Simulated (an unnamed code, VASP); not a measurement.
**Ta2AlN3 in VASP and in the unnamed code**

```xyz
6
Lattice="5.4835 0.0000 0.0000 -2.7417 4.7488 0.0000 0.0000 0.0000 3.0718" Properties=species:S:1:pos:R:3 pbc="T T T"
Ta    0.0000    3.1659    1.5359
Ta    2.7417    1.5829    1.5359
Al    0.0000    0.0000    0.0000
N     2.7417    0.0000    0.0000
N     1.3709    2.3744    0.0000
N    -1.3709    2.3744    0.0000
```

Alike in both runs: task single point; functional PBE; k mesh 6 × 6 × 6; occupations gaussian, width 0.1 eV; collinear spin.

|  | VASP | unnamed code |
| --- | --- | --- |
| version | VASP 6.6.1 | unnamed code |
| potentials or method | VASP PAW PBE potentials, release 64 (Ta_pv, Al, N) | scalar-relativistic, plane waves, PAW |
| plane-wave cutoff (eV) | 600 | 420 |
| valence electrons in the cell | 40 | 44 |

|  | VASP | unnamed code | unnamed code less VASP |
| --- | --- | --- | --- |
| gap on the k mesh at the Fermi level (eV) | none | none | - |
| pressure (GPa) | -21.0 | -21.2 | -0.23 |
| traceless stress, the component that is largest in VASP (GPa) | -22.04 | -22.20 | -0.157 |
| net moment per atom (μB) | 0.00 | 0.00 | 0.000 |

A gap of «none» marks a metal or a gap that the smearing closes. VASP's potentials hold 40 valence electrons a cell and the unnamed code's 44, so a difference there can come from the potentials and not from the codes. The unnamed code's warnings: seeded moment not kept.

Neither program's run includes spin-orbit coupling.

Run times:

- unnamed code: 6.5 s of wall time on 1 thread of an Intel Xeon 6975P-C (Granite Rapids), started by `dft run input.yaml --threads 1 --pin off --max-ram 2560MiB --backend cpu --events-out ev --progress --plain --runs-dir out`.

Each run was timed once on a host shared with other jobs, which can slow it. A run may also have computed things that aren't shown. The unnamed code was a development build.
